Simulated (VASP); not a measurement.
Wanted: the native input for a VASP 6.6.1 run.

- Task: single point
- Functional: PBEsol
- Potentials or basis: VASP PAW PBE potentials, release 64 (Mg)
- Cutoff: 600 eV
- k mesh: 9 × 9 × 9
- Occupations: fermi-dirac, width 0.05 eV
- Spin: no spin polarisation
- Dipole correction: no
- Further INCAR settings: ALGO = Normal; EDIFF = 1e-06; NBANDS = 9

The structure of Mg lies in POSCAR:

```
Mg
1.0
    0.0000000000      3.0606187252      3.0606187252
    3.0606187252      0.0000000000      3.0606187252
    3.0606187252      3.0606187252      0.0000000000
Mg
2
Direct
   -0.1475000000     -0.1175000000     -0.1175000000
    0.1475000000      0.1175000000      0.1175000000
```

This cell differs from its parent crystal: shortest bond scaled by 0.94.

The input as run:

INCAR

```
SYSTEM = Mg
PREC = Accurate
ENCUT = 600
EDIFF = 1E-6
ISMEAR = -1
SIGMA = 0.05
LREAL = .FALSE.
LASPH = .TRUE.
NELM = 120
ALGO = Normal
ISIF = 2
LWAVE = .FALSE.
LCHARG = .FALSE.
GGA = PS
NBANDS = 9
GGA_COMPAT = .FALSE.
```

KPOINTS

```
Automatic mesh
0
G
  9 9 9
  0 0 0
```

Potentials or basis: VASP PAW PBE potentials, release 64 (Mg).

Launch:

```console
$ cat potpaw_PBE.64/Mg/POTCAR > POTCAR
$ mpirun -np 1 vasp_std > vasp.out
```

Results of the run:

```json
{
  "Pressure": "6.9 GPa",
  "Largest force": "0.791 eV/Å",
  "Band gap on the k mesh": "zero (bands 2 and 3 overlap by 4.78 eV)"
}
```

Caveat: the cell differs from its parent crystal (shortest bond scaled by 0.94); the cell stands under pressure; the PAW data sets were made with another functional, which shifts forces and pressure a little.

Wall time 30 s on 1 thread of Intel Xeon 8481C (shared host), peak memory 0.22 GiB.
